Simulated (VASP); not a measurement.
# KF (Fm-3m) in VASP: G0W0 quasiparticle levels with PBE

Aim: the G0W0 quasiparticle levels of KF with PBE.

Program: VASP 6.6.1. These are calculated values, not measurements. Logs are shortened: lines on timing, memory, paths and dates and some standing lists are left out, and cuts for length are marked.

## (1) The cell of the first run

It takes space group Fm-3m (No. 225, cubic). Conventional cell: a = 5.318 Å, b = 5.318 Å, c = 5.318 Å, α = 90.00°, β = 90.00°, γ = 90.00°. Within 3.5 Å of K (site symmetry m-3m) lie 6 F at 2.66 Å. Within 3.5 Å of F (site symmetry m-3m) lie 6 K at 2.66 Å.

## (2) G0W0 quasiparticle levels, PBE

Input file POSCAR:

```
KF
1.0
    0.0000000000      2.6589605554      2.6589605554
    2.6589605554      0.0000000000      2.6589605554
    2.6589605554      2.6589605554      0.0000000000
K F
1 1
Direct
    0.0000000000      0.0000000000      0.0000000000
    0.5000000000      0.5000000000      0.5000000000
```

Input file INCAR.step1:

```
SYSTEM = KF
PREC     = Accurate       ! precision mode
ENCUT    = 500            ! plane-wave cutoff, eV
EDIFF    = 1E-8           ! SCF threshold, eV
ISMEAR   = 0              ! smearing method
SIGMA    = 0.01           ! smearing width, eV
LREAL    = .FALSE.        ! projectors in reciprocal space
LASPH    = .TRUE.         ! aspherical terms in the spheres
NELM     = 80             ! most SCF steps
ALGO     = Normal         ! electronic algorithm
LWAVE    = .TRUE.         ! write WAVECAR
LCHARG   = .FALSE.        ! write CHGCAR
GGA      = PE             ! functional
```

Input file INCAR.step2:

```
SYSTEM = KF
PREC     = Accurate       ! precision mode
ENCUT    = 500            ! plane-wave cutoff, eV
EDIFF    = 1E-8           ! SCF threshold, eV
ISMEAR   = 0              ! smearing method
SIGMA    = 0.01           ! smearing width, eV
LREAL    = .FALSE.        ! projectors in reciprocal space
LASPH    = .TRUE.         ! aspherical terms in the spheres
NELM     = 1              ! most SCF steps
ALGO     = Exact          ! electronic algorithm
LWAVE    = .TRUE.         ! write WAVECAR
LCHARG   = .FALSE.        ! write CHGCAR
GGA      = PE             ! functional
NBANDS   = 267            ! bands
LOPTICS  = .TRUE.         ! frequency-dependent dielectric function
ISTART   = 1
```

Input file INCAR.step3:

```
SYSTEM = KF
PREC     = Accurate       ! precision mode
ENCUT    = 500            ! plane-wave cutoff, eV
EDIFF    = 1E-8           ! SCF threshold, eV
ISMEAR   = 0              ! smearing method
SIGMA    = 0.01           ! smearing width, eV
LREAL    = .FALSE.        ! projectors in reciprocal space
LASPH    = .TRUE.         ! aspherical terms in the spheres
ALGO     = EVGW0          ! electronic algorithm
LWAVE    = .FALSE.        ! write WAVECAR
LCHARG   = .FALSE.        ! write CHGCAR
GGA      = PE             ! functional
NELMGW   = 1            
NBANDS   = 267            ! bands
ENCUTGW  = 200            ! cutoff of the response function
NOMEGA   = 96             ! frequency points
PRECFOCK = Fast         
ISTART   = 1            
NBANDSGW = 16           
OMEGAMAX = 20
```

Input file KPOINTS:

```
Automatic mesh
0
G
  4 4 4
  0 0 0
```

Potentials or basis: VASP PAW PBE potentials, release 64 (K_sv_GW, F_GW).

Started as:

```console
$ cat potpaw_PBE.64/K_sv_GW/POTCAR potpaw_PBE.64/F_GW/POTCAR > POTCAR
$ cp INCAR.step1 INCAR
$ mpirun -np 1 vasp_std > vasp.out
$ cp INCAR.step2 INCAR
$ mpirun -np 1 vasp_std > vasp.out
$ cp INCAR.step3 INCAR
$ mpirun -np 1 vasp_std > vasp.out
```

OUTCAR:

```text
SYSTEM = KF
   PREC = Accurate
   ENCUT = 500
   EDIFF = 1E-8
   ISMEAR = 0
   LREAL = .FALSE.
   LASPH = .TRUE.
   GGA = PE
   NELMGW = 1
   ENCUTGW = 200
   PRECFOCK = Fast
   ISTART = 1

 ion  position               nearest neighbor table
   1  0.000  0.000  0.000-   2 2.66   2 2.66   2 2.66   2 2.66   2 2.66   2 2.66
   2  0.500  0.500  0.500-   1 2.66   1 2.66   1 2.66   1 2.66   1 2.66   1 2.66

  LATTYP: Found a face centered cubic cell.
 ALAT       =     5.3179211108

  Lattice vectors:

 A1 = (   0.0000000000,   2.6589605554,   2.6589605554)
 A2 = (   2.6589605554,   0.0000000000,   2.6589605554)
 A3 = (   2.6589605554,   2.6589605554,   0.0000000000)

Analysis of symmetry for initial positions (statically):
=====================================================================
 Subroutine PRICEL returns:
 Original cell was already a primitive cell.

 Routine SETGRP: Setting up the symmetry group for a
 face centered cubic supercell.

 Subroutine GETGRP returns: Found 48 space group operations
 (whereof 48 operations were pure point group operations)
 out of a pool of 48 trial point group operations.

The static configuration has the point symmetry O_h .

Analysis of symmetry for dynamics (positions and initial velocities):
=====================================================================
 Subroutine PRICEL returns:
 Original cell was already a primitive cell.

 Routine SETGRP: Setting up the symmetry group for a
 face centered cubic supercell.

 Subroutine GETGRP returns: Found 48 space group operations
 (whereof 48 operations were pure point group operations)
 out of a pool of 48 trial point group operations.

The dynamic configuration has the point symmetry O_h .

 Subroutine INISYM returns: Found 48 space group operations
 (whereof 48 operations are pure point group operations),
 and found     1 'primitive' translations

----------------------------------------------------------------------------------------

                                     Primitive cell
[... 48 lines left out ...]
  0.000000  0.000000  0.000000      1.000000
  0.250000  0.000000  0.000000      8.000000
  0.500000  0.000000  0.000000      4.000000
  0.250000  0.250000  0.000000      6.000000
  0.500000  0.250000  0.000000     24.000000
 -0.250000  0.250000  0.000000     12.000000
  0.500000  0.500000  0.000000      3.000000
 -0.250000  0.500000  0.250000      6.000000
   k-points           NKPTS =      8   k-points in BZ     NKDIM =     64   number of bands    NBANDS=    267
   number of dos      NEDOS =    301   number of ions     NIONS =      2
   total plane-waves  NPLWV =  21952
   dimension x,y,z NGX =    28 NGY =   28 NGZ =   28
   dimension x,y,z NGXF=    56 NGYF=   56 NGZF=   56
   ions per type =               1   1
   NGX,Y,Z   is equivalent  to a cutoff of  12.38, 12.38, 12.38 a.u.
   NGXF,Y,Z  is equivalent  to a cutoff of  24.76, 24.76, 24.76 a.u.
 SYSTEM =  KF
   PREC   = accura    normal or accurate (medium, high low for compatibility)
   ISTART =      1    job   : 0-new  1-cont  2-samecut
   ICHARG =      0    charge: 1-file 2-atom 10-const
   ISPIN  =      1    spin polarized calculation?
   LNONCOLLINEAR =      F non collinear calculations
   LSORBIT =      F    spin-orbit coupling
   LASPH  =      T    aspherical Exc in radial PAW
   ENCUT  =  500.0 eV  36.75 Ry    6.06 a.u.   6.86  6.86  6.86*2*pi/ulx,y,z
   NELM   =     60;   NELMIN=  2; NELMDL=  0     # of ELM steps
   EDIFF  = 0.1E-07   stopping-criterion for ELM
   LREAL  =      F    real-space projection
   EDIFFG = 0.1E-06   stopping-criterion for IOM
   NSW    =      0    number of steps for IOM
   IBRION =     -1    ionic relax: 0-MD 1-quasi-New 2-CG
   NFREE  =      0    steps in history (QN), initial steepest desc. (CG)
   ISIF   =      0    stress and relaxation
   ISYM   =      3    0-nonsym 1-usesym 2-fastsym
   POTIM  = 0.5000    time-step for ionic-motion
   TEBEG  =    0.0;   TEEND  =   0.0 temperature during run
   PSTRESS=    0.0 pullay stress
   NELECT =      16.0000    total number of electrons
   NUPDOWN=      -1.0000    fix difference up-down
   EMIN   =  10.00;   EMAX   =-10.00  energy-range for DOS
   EFERMI =   0.00;   METHOD = LEGACY
   ISMEAR =     0;   SIGMA  =   0.01  broadening in eV -4-tet -1-fermi 0-gaus
   EFERMI_NEDOS =   21; number of points for ismear=-14 and -15
   IALGO  =     38    algorithm
   IMIX   =      4    mixing-type and parameters
     AMIX     =   0.40;   BMIX     =  1.00
     AMIX_MAG =   1.60;   BMIX_MAG =  1.00
  volume/ion in A,a.u.               =      18.80       126.86
  Fermi-wavevector in a.u.,A,eV,Ry     =   1.231382  2.326975 20.630549  1.516303
  Thomas-Fermi vector in A             =   2.366194
   LORBIT       =      0    0 simple, 1 ext, 2 COOP (PROOUT), +10 PAW based schemes
   GGA     = PE    functional components
   LHFCALC =     T    Hartree Fock is set to
   PRECFOCK=fast      Normal, Fast or Accurate (Low or Medium for compatibility)
   ENCUT4O =  -1.0   cutoff for four orbital integrals eV
   NKREDX  =     1    reduce k-point grid by
   NKREDY  =     1    reduce k-point grid by
   NKREDZ  =     1    reduce k-point grid by
   AEXX    =    1.0000 exact exchange contribution
   HFSCREEN=    0.0000 screening length (either q_TF or 0.3 A-1)
   HFSCREENC=   0.0000 screening length for correlation (either q_TF or 0.3 A-1)
   ENCUTFOCK=  -1.0 apply spherical cutoff to Coloumb kernel
   IVDW    =     0    specifies the selected vdW correction
   LEPSILON=     F    determine dielectric tensor
   LRPA    =     F    only Hartree local field effects (RPA)
   LRPAFORCE           =     F    calculate RPA forces
   ENCUTGW             = 200.0    cutoff for response function in eV
   ENCUTGWSOFT         = 160.0    soft cutoff for Coulomb kernel in GW response function in eV
   ENCUTLF             =  -1.0    cutoff for local field effects
   NELMGW              =     1    number of iterations in solving QP/BSE equation
   NELMHF              =     1    number of iterations in the inner HF iteration
   NKREDLFX            =     1    NKREDLFY  =   1   NKREDLFZ  =   1
 non-spin polarized calculation
 Gauss-broadening in eV      SIGMA  =   0.01
  energy-cutoff  :      500.00
  volume of cell :       37.60
 maximum number of plane-waves:       982
  NGX = 16; NGY = 16; NGZ = 16
   NGX = 13   NGY = 13   NGZ = 13
 maximum number of plane-waves:       259

 QP shifts <psi_nk| G(iteration)W_0 |psi_nk>: iteration 1
 for sc-GW calculations column KS-energies equals QP-energies in previous step
 and V_xc(KS)=  KS-energies - (<T + V_ion + V_H > + <T+V_H+V_ion>^1  + <V_x>^1)

 k-point   1 :       0.0000    0.0000    0.0000
  band No.  KS-energies  QP-energies   sigma(KS)   V_xc(KS)     V^pw_x(r,r')   Z            occupation Imag(sigma)

      1     -26.4459     -28.7207     -21.9623     -18.4221     -30.7057       0.6425       2.0000       0.4501
      2     -19.0221     -22.7151     -28.0666     -23.0026     -37.0215       0.7293       2.0000       0.6294
      3      -9.6851     -13.3468     -22.4205     -18.0588     -24.9291       0.8395       2.0000       0.0450
      4      -9.6851     -13.3468     -22.4205     -18.0588     -24.9291       0.8395       2.0000       0.0450
      5      -9.6851     -13.3468     -22.4205     -18.0588     -24.9291       0.8395       2.0000       0.0450
      6      -0.3675      -2.8867     -24.9764     -21.7649     -29.5448       0.7844       2.0000       0.0519
[... 135 lines left out ...]
      2     -19.0695     -23.0144     -28.0371     -22.9632     -37.0124       0.7775       2.0000       0.6606
      3     -10.0894     -13.7434     -21.8754     -17.4614     -24.4751       0.8278       2.0000       0.0645
      4     -10.0894     -13.7434     -21.8754     -17.4614     -24.4751       0.8278       2.0000       0.0645
      5      -9.7745     -13.4408     -22.3387     -17.9592     -24.8305       0.8371       2.0000       0.0369
      6      -0.7799      -3.3565     -24.1260     -20.8131     -28.6147       0.7777       2.0000       0.0528
[... 8 lines left out ...]
     15      15.7520      18.1501      -9.1137     -12.0360      -5.3871       0.8206       0.0000      -0.0770
     16      15.7520      18.1501      -9.1137     -12.0360      -5.3871       0.8206       0.0000      -0.0770
```

Run time: 4.7 min. Hardware: 1 thread of Intel Xeon 8259CL, shared host; peak memory 0.64 GiB.

Results:

```
Quasiparticle gap                                   : 9.80 eV
Least direct quasiparticle gap                      : 9.80 eV
Band gap of the starting levels on the mesh         : 6.26 eV
Least direct gap of the starting levels on the mesh : 6.26 eV
```

Caveat: the k points lie up to 0.51 Å⁻¹ apart; bands, screening cutoff and mesh are small and nothing is extrapolated, so the quasiparticle values aren't converged.
